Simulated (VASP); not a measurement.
Si:

```
Si
1.0
     4.71244    0.00000    0.00000
    -2.35622    4.08109    0.00000
     0.00000    0.00000    8.32809
Si
8
Direct
  0.00000 0.00000 0.25000
  0.00000 0.00000 0.75000
  0.33333 0.66667 0.58234
  0.66667 0.33333 0.08234
  0.66667 0.33333 0.41766
  0.33333 0.66667 0.91766
  0.33333 0.66667 0.25000
  0.66667 0.33333 0.75000
```

This isn't the form of Si at room conditions, which is diamond.

```yaml
Program: VASP 6.6.1
Task: relaxation of cell and atoms
Functional: PBE
Potentials_or_basis: VASP PAW PBE potentials, release 64 (Si)
Cutoff: 600 eV
k_mesh: 6 × 6 × 2
Occupations: gaussian, width 0.1 eV
Spin: no spin polarisation
```

At the start: pressure -12.3 GPa; volume 20.02 Å³/atom.

Q: Where does the relaxation end?

A: Over 11 steps the energy falls by 241.0 meV/atom and the volume is 15.54 Å³/atom (-22.4 %); space group P6_3/mmc (No. 194, to 0.1 Å) before and after.

The path:
| step | energy change (eV) | largest force (eV/Å) | pressure (GPa) | volume (Å³) |
| --- | --- | --- | --- | --- |
| 1 | 0.0000 | 0.1307 | -12.33 | 160.16 |
| 2 | -1.8224 | 0.3287 | -2.16 | 127.02 |
| 3 | -1.8517 | 0.3490 | 0.15 | 123.54 |
| 4 | -1.8512 | 0.3513 | 0.63 | 122.87 |
| 5 | -1.9023 | 0.2054 | 1.08 | 122.59 |
| 6 | -1.9072 | 0.1757 | 1.28 | 122.48 |
| 7 | -1.9204 | 0.1178 | -0.43 | 124.85 |
| 8 | -1.9204 | 0.1189 | -0.39 | 124.79 |
| 9 | -1.9243 | 0.0755 | -0.22 | 124.58 |
| 10 | -1.9269 | 0.0096 | 0.09 | 124.20 |
| 11 | -1.9280 | 0.0073 | 0.07 | 124.34 |

Final structure:
```
Si
1.0
     4.25419    0.00000    0.00000
    -2.12709    3.68423    0.00000
     0.00000    0.00000    7.93294
Si
8
Direct
  0.00000 0.00000 0.25000
  0.00000 0.00000 0.75000
  0.33333 0.66667 0.57294
  0.66667 0.33333 0.07294
  0.66667 0.33333 0.42706
  0.33333 0.66667 0.92706
  0.33333 0.66667 0.25000
  0.66667 0.33333 0.75000
```

Caveat: the k points lie up to 0.40 Å⁻¹ apart in the final cell, too coarse for converged energies and pressures of a metal; the volume moved by over 15 % at a fixed basis, so the end points are rough.

The PBE cell relaxation behind this (8 atoms in its input) needed 3.8 min of wall time on one MPI rank of AMD EPYC 9R45 (Zen 5). Command: `mpirun -np 1 vasp_std > vasp.out`. The host was shared with other jobs, which can slow a run.
